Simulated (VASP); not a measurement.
Input of a VASP 6.6.1 run:

File INCAR:

```
SYSTEM = TiSi
PREC = Accurate ; ENCUT = 500
EDIFF = 1E-6 ; ISMEAR = 0
SIGMA = 0.15 ; LREAL = .FALSE.
LASPH = .TRUE. ; NELM = 120
ALGO = Normal ; ISIF = 2
LWAVE = .FALSE. ; LCHARG = .FALSE.
GGA = PS ; NBANDS = 15
GGA_COMPAT = .FALSE.
```

The input KPOINTS:

```
Automatic mesh
0
G
  18 18 12
  0 0 0
```

The input POSCAR:

```
TiSi
1.0
    1.8161780000     -2.1176240000      0.0000000000
    1.8161780000      2.1176240000      0.0000000000
    0.0000000000      0.0000000000      3.8039340000
Ti Si
1 1
Direct
    0.5000000000      0.5000000000      0.0000000000
   -0.0067878603     -0.0885800391      0.4544668544
```

Potentials or basis: VASP PAW PBE potentials, release 64 (Ti_sv, Si).

Run with:

```bash
$ cat potpaw_PBE.64/Ti_sv/POTCAR potpaw_PBE.64/Si/POTCAR > POTCAR
$ mpirun -np 1 vasp_std > vasp.out
```

Task: Predict the largest force.

Result: 1.959 eV/Å.

Task: What does it give for the pressure?

Result: 0.0 GPa.

Task: Predict the band gap on the k mesh.

Result: Zero (bands 8 and 9 overlap by 1.35 eV).

Stress tensor (GPa, compression positive):
```
-0.22 -0.38  4.71
-0.38 -2.25  2.19
 4.71  2.19  2.56
```

Caveat: the cell differs from its parent crystal (all Si atoms moved -0.300 Å, as atom 2 along Cartesian [1 1 1]); the PAW data sets were made with another functional, which shifts forces and pressure a little.

Cost: the PBEsol single point behind this (2 atoms in its input) took 7.2 min of wall time on one MPI rank of AMD EPYC 9755. The host was shared with other jobs, which can slow a run.
